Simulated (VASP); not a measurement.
# GaSe (P6_3/mmc) in VASP: further runs

Runs on GaSe. Level: PBE+D3(BJ). Tasks: relaxation of shape and atoms at fixed volume.

Program: VASP 6.6.1. These are calculated values, not measurements. Logs are shortened: lines on timing, memory, paths and dates and some standing lists are left out, and cuts for length are marked.

## 1. The cell of the first run

Symmetry: P6_3/mmc, No. 194, hexagonal system. The conventional cell has a = 3.824 Å, b = 3.824 Å, c = 16.441 Å, α = 90.00°, β = 90.00°, γ = 120.00°. Ga (site symmetry 3m) has 1 Ga at 2.48 Å and 3 Se at 2.51 Å within 3.3 Å. Within 3.3 Å of Se (site symmetry 3m) lie 3 Ga at 2.51 Å.

## 2. Relaxation of shape and atoms at fixed volume, PBE+D3(BJ) (26.03 Å³/atom)

INCAR

```
SYSTEM = GaSe
PREC = Accurate
ENCUT = 500
EDIFF = 1E-7
ISMEAR = 0
SIGMA = 0.02
LREAL = .False.
LASPH = .True.
NELM = 120
ALGO = Normal
ISIF = 4
LWAVE = .False.
LCHARG = .False.
GGA = PE
IVDW = 12
IBRION = 2
NSW = 50
EDIFFG = -0.01
GGA_COMPAT = .False.
NELMIN = 4
```

KPOINTS

```
Automatic mesh
0
Gamma
  12 12 2
  0 0 0
```

POSCAR

```
GaSe
1.0
    3.8243176461      0.0000000000      0.0000000000
   -1.9121588230      3.3119562337      0.0000000000
    0.0000000000      0.0000000000     16.4411527661
Ga Se
4 4
Direct
    0.3333333333      0.6666666667      0.1747219808
    0.6666666667      0.3333333333      0.6747219808
    0.3333333333      0.6666666667      0.3252780192
    0.6666666667      0.3333333333      0.8252780192
    0.3333333333      0.6666666667      0.6025549248
    0.6666666667      0.3333333333      0.1025549248
    0.3333333333      0.6666666667      0.8974450752
    0.6666666667      0.3333333333      0.3974450752
```

Potentials or basis: VASP PAW PBE potentials, release 64 (Ga_d, Se).

Command:

```bash
$ cat potpaw_PBE.64/Ga_d/POTCAR potpaw_PBE.64/Se/POTCAR > POTCAR
$ mpirun -np 1 vasp_std > vasp.out
```

OUTCAR:

```text
SYSTEM = GaSe
   PREC = Accurate
   ENCUT = 500
   EDIFF = 1E-7
   ISMEAR = 0
   LREAL = .False.
   LASPH = .True.
   NELM = 120
   ISIF = 4
   GGA = PE
   IVDW = 12
   IBRION = 2
   NSW = 50
   EDIFFG = -0.01
   NELMIN = 4
 IVDW          = 12

 ion  position               nearest neighbor table
   1  0.333  0.667  0.175-   3 2.48   6 2.51   6 2.51   6 2.51
   2  0.667  0.333  0.675-   4 2.48   5 2.51   5 2.51   5 2.51
   3  0.333  0.667  0.325-   1 2.48   8 2.51   8 2.51   8 2.51
   4  0.667  0.333  0.825-   2 2.48   7 2.51   7 2.51   7 2.51
   5  0.333  0.667  0.603-   2 2.51   2 2.51   2 2.51
   6  0.667  0.333  0.103-   1 2.51   1 2.51   1 2.51
   7  0.333  0.667  0.897-   4 2.51   4 2.51   4 2.51
   8  0.667  0.333  0.397-   3 2.51   3 2.51   3 2.51

  LATTYP: Found a hexagonal cell.
 ALAT       =     3.8243176461
 C/A-ratio  =     4.2991075239

  Lattice vectors:

 A1 = (   3.8243176461,   0.0000000000,   0.0000000000)
 A2 = (  -1.9121588230,   3.3119562337,   0.0000000000)
 A3 = (   0.0000000000,   0.0000000000,  16.4411527661)

Analysis of symmetry for initial positions (statically):
=====================================================================
 Subroutine PRICEL returns:
 Original cell was already a primitive cell.

 Routine SETGRP: Setting up the symmetry group for a
 hexagonal supercell.

 Subroutine GETGRP returns: Found 24 space group operations
 (whereof 12 operations were pure point group operations)
 out of a pool of 24 trial point group operations.

The static configuration has the point symmetry D_3d.
 The point group associated with its full space group is D_6h.

Analysis of symmetry for dynamics (positions and initial velocities):
=====================================================================
 Subroutine PRICEL returns:
 Original cell was already a primitive cell.

 Routine SETGRP: Setting up the symmetry group for a
 hexagonal supercell.

 Subroutine GETGRP returns: Found 24 space group operations
 (whereof 12 operations were pure point group operations)
 out of a pool of 24 trial point group operations.

The dynamic configuration has the point symmetry D_3d.
 The point group associated with its full space group is D_6h.

 Subroutine INISYM returns: Found 24 space group operations
 (whereof 12 operations are pure point group operations),
 and found     1 'primitive' translations

----------------------------------------------------------------------------------------

                                     Primitive cell

  volume of cell :     208.2432

  direct lattice vectors                    reciprocal lattice vectors
     3.824317646  0.000000000  0.000000000     0.261484556  0.150968179  0.000000000
    -1.912158823  3.311956234  0.000000000     0.000000000  0.301936357  0.000000000
     0.000000000  0.000000000 16.441152766     0.000000000  0.000000000  0.060822986

  length of vectors
     3.824317646  3.824317646 16.441152766     0.301936357  0.301936357  0.060822986

  position of ions in fractional coordinates (direct lattice)
     0.333333333  0.666666667  0.174721981
     0.666666667  0.333333333  0.674721981
     0.333333333  0.666666667  0.325278019
     0.666666667  0.333333333  0.825278019
     0.333333333  0.666666667  0.602554925
     0.666666667  0.333333333  0.102554925
     0.333333333  0.666666667  0.897445075
     0.666666667  0.333333333  0.397445075

  ion indices of the primitive-cell ions
   primitive index   ion index
                 1           1
                 2           2
                 3           3
                 4           4
                 5           5
                 6           6
                 7           7
                 8           8

----------------------------------------------------------------------------------------

 KPOINTS: Automatic mesh

Automatic generation of k-mesh.
 Grid dimensions read from file:
 generate k-points for:   12   12    2

 Generating k-lattice:

  Cartesian coordinates                     Fractional coordinates (reciprocal lattice)
     0.021790380  0.012580682  0.000000000     0.083333333  0.000000000  0.000000000
     0.000000000  0.025161363  0.000000000     0.000000000  0.083333333  0.000000000
     0.000000000  0.000000000  0.030411493     0.000000000  0.000000000  0.500000000

  Length of vectors
     0.025161363  0.025161363  0.030411493

  Shift w.r.t. Gamma in fractional coordinates (k-lattice)
     0.000000000  0.000000000  0.000000000

 Subroutine IBZKPT returns following result:
 ===========================================

 Found     38 irreducible k-points:

 Following reciprocal coordinates:
            Coordinates               Weight
  0.000000  0.000000  0.000000      1.000000
  0.083333 -0.000000  0.000000      6.000000
  0.166667 -0.000000  0.000000      6.000000
  0.250000 -0.000000  0.000000      6.000000
  0.333333  0.000000  0.000000      6.000000
  0.416667 -0.000000  0.000000      6.000000
[... 16 lines left out ...]
  0.250000 -0.000000  0.500000      6.000000
  0.333333  0.000000  0.500000      6.000000
 [... further k-points ...]
   k-points           NKPTS =     38   k-points in BZ     NKDIM =     38   number of bands    NBANDS=     45
   number of dos      NEDOS =    301   number of ions     NIONS =      8
   total plane-waves  NPLWV =  94080
   dimension x,y,z NGX =    28 NGY =   28 NGZ =  120
   dimension x,y,z NGXF=    56 NGYF=   56 NGZF=  240
   ions per type =               4   4
   NGX,Y,Z   is equivalent  to a cutoff of  12.17, 12.17, 12.13 a.u.
   NGXF,Y,Z  is equivalent  to a cutoff of  24.34, 24.34, 24.27 a.u.
 SYSTEM =  GaSe
   PREC   = accura    normal or accurate (medium, high low for compatibility)
   ISTART =      0    job   : 0-new  1-cont  2-samecut
   ICHARG =      2    charge: 1-file 2-atom 10-const
   ISPIN  =      1    spin polarized calculation?
   LNONCOLLINEAR =      F non collinear calculations
   LSORBIT =      F    spin-orbit coupling
   LASPH  =      T    aspherical Exc in radial PAW
   ENCUT  =  500.0 eV  36.75 Ry    6.06 a.u.   6.97  6.97 29.98*2*pi/ulx,y,z
   NELM   =    120;   NELMIN=  4; NELMDL= -5     # of ELM steps
   EDIFF  = 0.1E-06   stopping-criterion for ELM
   LREAL  =      F    real-space projection
   EDIFFG = -.1E-01   stopping-criterion for IOM
   NSW    =     50    number of steps for IOM
   IBRION =      2    ionic relax: 0-MD 1-quasi-New 2-CG
   NFREE  =      1    steps in history (QN), initial steepest desc. (CG)
   ISIF   =      4    stress and relaxation
   ISYM   =      2    0-nonsym 1-usesym 2-fastsym
   POTIM  = 0.5000    time-step for ionic-motion
   TEBEG  =    0.0;   TEEND  =   0.0 temperature during run
   PSTRESS=    0.0 pullay stress
   NELECT =      76.0000    total number of electrons
   NUPDOWN=      -1.0000    fix difference up-down
   EMIN   =  10.00;   EMAX   =-10.00  energy-range for DOS
   EFERMI =   0.00;   METHOD = LEGACY
   ISMEAR =     0;   SIGMA  =   0.02  broadening in eV -4-tet -1-fermi 0-gaus
   EFERMI_NEDOS =   21; number of points for ismear=-14 and -15
   IALGO  =     38    algorithm
   IMIX   =      4    mixing-type and parameters
     AMIX     =   0.40;   BMIX     =  1.00
     AMIX_MAG =   1.60;   BMIX_MAG =  1.00
  volume/ion in A,a.u.               =      26.03       175.66
  Fermi-wavevector in a.u.,A,eV,Ry     =   1.169919  2.210826 18.622433  1.368710
  Thomas-Fermi vector in A             =   2.306385
   LORBIT       =      0    0 simple, 1 ext, 2 COOP (PROOUT), +10 PAW based schemes
   GGA     = PE    functional components
   LHFCALC =     F    Hartree Fock is set to
   AEXX    =    0.0000 exact exchange contribution
   IVDW    =    12    specifies the selected vdW correction
   LEPSILON=     F    determine dielectric tensor
   LRPA    =     F    only Hartree local field effects (RPA)
 conjugate gradient relaxation of ions
 non-spin polarized calculation
 Gauss-broadening in eV      SIGMA  =   0.02
  energy-cutoff  :      500.00
  volume of cell :      208.24
 maximum number of plane-waves:      5326
 NGX is ok and might be reduce to    28

--------------------------------------- Ionic step        1  -------------------------------------------

 number of electron      76.0000002 magnetization

 Free energy of the ion-electron system (eV)
  ---------------------------------------------------
  ext. energy  EPLUGINS =         0.00000000
  ---------------------------------------------------
  free energy    TOTEN  =       -30.31489733 eV

  energy without entropy =      -30.31489733  energy(sigma->0) =      -30.31489733

------------------------ aborting loop because EDIFF is reached ----------------------------------------

 Edisp (eV)   -2.18154

 E8    (eV) :    -0.9581

  FORCE on cell =-STRESS in cart. coord.  units (eV):
  Direction    XX          YY          ZZ          XY          YZ          ZX
  --------------------------------------------------------------------------------------
  -------------------------------------------------------------------------------------
  Total      -2.68030    -2.68030    -2.48959    -0.00000     0.00000    -0.00000
  in kB     -20.62166   -20.62166   -19.15433    -0.00000     0.00000    -0.00000
  external pressure =      -20.13 kB  Pullay stress =        0.00 kB
[... 115 lines left out ...]
  FREE ENERGIE OF THE ION-ELECTRON SYSTEM (eV)
  ---------------------------------------------------
  free  energy   TOTEN  =       -32.5019353254 eV

  energy  without entropy=      -32.5019353254  energy(sigma->0) =      -32.50193533

[... ionic steps 4 to 7 ...]

--------------------------------------- Ionic step        8  -------------------------------------------

 number of electron      76.0000018 magnetization

------------------------ aborting loop because EDIFF is reached ----------------------------------------

 Edisp (eV)   -2.18065

 E8    (eV) :    -0.9577
[... 81 lines left out ...]
  energy  without entropy=      -32.5123101779  energy(sigma->0) =      -32.51231018

--------------------------------------- Ionic step       10  -------------------------------------------

 number of electron      76.0000016 magnetization

 Free energy of the ion-electron system (eV)
  ---------------------------------------------------
  ext. energy  EPLUGINS =         0.00000000
  ---------------------------------------------------
  free energy    TOTEN  =       -30.33172874 eV

  energy without entropy =      -30.33172874  energy(sigma->0) =      -30.33172874

 E-fermi :   2.8579     XC(G=0):  -8.9269

 val. band max:        2.7420271115   @ k =   0.0000   0.0000   0.0000
 cond. band min:       3.7003426247   @ k =   0.0000   0.0000   0.0000
 fundamental gap:      0.9583155131
 Fermi energy:         2.8579415996

 k-point     1 :       0.0000    0.0000    0.0000
  band No.  band energies     occupation
      1     -12.2312      2.00000
      2     -12.2311      2.00000
      3     -12.1154      2.00000
      4     -12.1154      2.00000
      5     -12.1154      2.00000
      6     -12.1154      2.00000
[... 1141 lines left out ...]
     44       6.9596      0.00000
     45       7.1621      0.00000

 [... further k-points ...]

------------------------ aborting loop because EDIFF is reached ----------------------------------------

 Edisp (eV)   -2.18062

 E8    (eV) :    -0.9577

  FORCE on cell =-STRESS in cart. coord.  units (eV):
  Direction    XX          YY          ZZ          XY          YZ          ZX
  --------------------------------------------------------------------------------------
  -------------------------------------------------------------------------------------
  Total      -1.40156    -1.40156    -1.39047    -0.00000     0.00000     0.00000
  in kB     -10.78332   -10.78332   -10.69796    -0.00000     0.00000     0.00000
  external pressure =      -10.75 kB  Pullay stress =        0.00 kB
[... 23 lines left out ...]
  FREE ENERGIE OF THE ION-ELECTRON SYSTEM (eV)
  ---------------------------------------------------
  free  energy   TOTEN  =       -32.5123445209 eV

  energy  without entropy=      -32.5123445209  energy(sigma->0) =      -32.51234452

 reached required accuracy - stopping structural energy minimisation
```

It took 53 min on 1 thread of Oxide Virtual Turin-like, shared host; peak memory 0.44 GiB.

Results:

```
Free energy                : -32.5123 eV
Energy gained by relaxing  : 2.0 meV/atom
Ionic steps                : 10
Pressure after relaxing    : -1.1 GPa
Band gap on the k mesh     : 0.96 eV
Dispersion energy per atom : -0.273 eV
```

The path:
| step | energy change (eV) | largest force (eV/Å) | pressure (GPa) | volume (Å³) |
| --- | --- | --- | --- | --- |
| 1 | 0.0000 | 0.1743 | -2.01 | 208.24 |
| 2 | -0.0046 | 0.0956 | -1.81 | 208.24 |
| 3 | -0.0055 | 0.1374 | -1.69 | 208.24 |
| 4 | -0.0093 | 0.0881 | -1.56 | 208.24 |
| 5 | -0.0115 | 0.0158 | -1.37 | 208.24 |
| 6 | -0.0144 | 0.0157 | -1.27 | 208.24 |
| 7 | -0.0158 | 0.0144 | -1.13 | 208.24 |
| 8 | -0.0159 | 0.0161 | -1.10 | 208.24 |
| 9 | -0.0159 | 0.0110 | -1.11 | 208.24 |
| 10 | -0.0159 | 0.0013 | -1.08 | 208.24 |

Final structure:
```
Ga Se
1.0
     3.80090    0.00000    0.00000
    -1.90045    3.29168    0.00000
     0.00000    0.00000   16.64435
Ga Se
4 4
Direct
  0.33333 0.66667 0.17616
  0.66667 0.33333 0.67616
  0.33333 0.66667 0.32384
  0.66667 0.33333 0.82384
  0.33333 0.66667 0.60550
  0.66667 0.33333 0.10550
  0.33333 0.66667 0.89450
  0.66667 0.33333 0.39450
```

## 3. Relaxation of shape and atoms at fixed volume, PBE+D3(BJ) (27.01 Å³/atom)

This run uses another cell than the first one, of 27.01 Å³/atom.

INCAR

```
SYSTEM = GaSe
  PREC = Accurate
  ENCUT = 500
  EDIFF = 1E-7
  ISMEAR = 0
  SIGMA = 0.02
  LREAL = .False.
  LASPH = .True.
  NELM = 120
  ALGO = Normal
  ISIF = 4
  LWAVE = .False.
  LCHARG = .False.
  GGA = PE
  IVDW = 12
  IBRION = 2
  NSW = 50
  EDIFFG = -0.01
  GGA_COMPAT = .False.
  NELMIN = 4
```

KPOINTS is that of step 2.

POSCAR

```
GaSe
1.0
    3.8482243183      0.0000000000      0.0000000000
   -1.9241121591      3.3326600192      0.0000000000
    0.0000000000      0.0000000000     16.8502457799
Ga Se
4 4
Direct
    0.3333333333      0.6666666667      0.1761815764
    0.6666666667      0.3333333333      0.6761815764
    0.3333333333      0.6666666667      0.3238184236
    0.6666666667      0.3333333333      0.8238184236
    0.3333333333      0.6666666667      0.6057324548
    0.6666666667      0.3333333333      0.1057324548
    0.3333333333      0.6666666667      0.8942675452
    0.6666666667      0.3333333333      0.3942675452
```

Potentials or basis: VASP PAW PBE potentials, release 64 (Ga_d, Se).

Command:

```bash
$ cat potpaw_PBE.64/Ga_d/POTCAR potpaw_PBE.64/Se/POTCAR > POTCAR
$ mpirun -np 1 vasp_std > vasp.out
```

It took 57 min on 1 thread of Oxide Virtual Turin-like, shared host; peak memory 0.47 GiB.

The run converged. Its results:

* Free energy: -32.4533 eV
* Energy gained by relaxing: 4.1 meV/atom
* Ionic steps: 11
* Pressure after relaxing: -1.3 GPa
* Largest force after relaxing: 0.007 eV/Å
* Band gap on the k mesh: 1.11 eV
* Dispersion energy per atom: -0.262 eV

Forces in eV/Å, atoms in the order of the input:
```
Ga   0.000  0.000 -0.005
Ga   0.000  0.000 -0.005
Ga   0.000  0.000  0.005
Ga   0.000  0.000  0.005
Se   0.000  0.000 -0.007
Se   0.000  0.000 -0.007
Se   0.000  0.000  0.007
Se   0.000  0.000  0.007
```

The path:
```csv
step,energy change (eV),largest force (eV/Å),pressure (GPa),volume (Å³)
1,0.0000,0.2274,-2.71,216.10
2,-0.0081,0.1302,-2.46,216.10
3,-0.0099,0.1832,-2.29,216.10
4,-0.0168,0.1298,-2.13,216.10
5,-0.0230,0.0514,-1.62,216.10
6,-0.0235,0.0125,-1.74,216.10
7,-0.0292,0.0190,-1.55,216.10
8,-0.0325,0.0305,-1.30,216.10
9,-0.0327,0.0355,-1.24,216.10
10,-0.0328,0.0261,-1.30,216.10
11,-0.0329,0.0067,-1.28,216.10
```

Final structure:
```
Ga Se
1.0
     3.80872    0.00000    0.00000
    -1.90436    3.29845    0.00000
     0.00000    0.00000   17.20160
Ga Se
4 4
Direct
  0.33333 0.66667 0.17850
  0.66667 0.33333 0.67851
  0.33333 0.66667 0.32149
  0.66667 0.33333 0.82150
  0.33333 0.66667 0.61024
  0.66667 0.33333 0.11024
  0.33333 0.66667 0.88976
  0.66667 0.33333 0.38976
```

Levels at points of the mesh, in eV from the valence-band top:
```
           k point  band 35  band 36  band 37  band 38  band 39  band 40  band 41  band 42
(0.00, 0.00, 0.00)    -0.96    -0.92    -0.92     0.00     1.11     1.79     2.38     2.41
(0.50, 0.00, 0.00)    -2.06    -1.98    -1.85    -1.60     1.51     1.73     1.94     2.03
(0.00, 0.00, 0.50)    -0.94    -0.94    -0.55    -0.55     1.53     1.53     2.40     2.40
(0.50, 0.00, 0.50)    -2.09    -2.09    -1.73    -1.73     1.71     1.71     1.89     1.89
```

A k mesh can miss the band edges.
